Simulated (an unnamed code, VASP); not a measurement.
## ZnO: VASP beside the unnamed code

```
CELL_PARAMETERS angstrom
3.49402 0.00000 0.00000
-1.74701 3.02591 0.00000
0.00000 0.00000 5.00296
ATOMIC_POSITIONS crystal
Zn 0.33333 0.66667 0.00124
Zn 0.66667 0.33333 0.50124
O 0.33333 0.66667 0.38086
O 0.66667 0.33333 0.88086
```

Change from the starting cell: strain +0.080 along x and y, -0.040 along z, atoms carried along.

Alike in both runs: task single point; functional r2SCAN; k mesh 12 × 12 × 6; occupations gaussian, width 0.05 eV; no spin polarisation.

```csv
,VASP,unnamed code
version,VASP 6.6.1,unnamed code
potentials or method,"VASP PAW PBE potentials, release 64 (Zn, O)","scalar-relativistic, plane waves, PAW"
plane-wave cutoff (eV),520,500
valence electrons in the cell,36,36
```

The unnamed code gave:

- gap on the k mesh at the Fermi level (eV): 1.06
- least direct gap on the mesh (eV): 1.06
- pressure (GPa): -10.9
- traceless stress, the component that is largest in VASP (GPa): 13.51
- rms of the force components (eV/Å): 0.509

Problem. Which values does VASP return?

Solution. gap on the k mesh at the Fermi level (eV): 1.04; least direct gap on the mesh (eV): 1.04; pressure (GPa): -10.2; traceless stress, the component that is largest in VASP (GPa): 14.15; rms of the force components (eV/Å): 0.548.

VASP's potentials were made for PBE, not for r2SCAN. Atom by atom the forces differ by 0.039 eV/Å (rms over components).

How long it took:

- unnamed code: 23 s of wall time on 2 threads of an Arm Neoverse N1, started by `dft run input.yaml --threads 2 --pin off --max-ram 5120MiB --backend cpu --events-out ev --progress --plain --runs-dir out`.

Each time is that of a single run on a shared host, so it is rough. A run may also have computed things that aren't shown. The unnamed code was a development build.
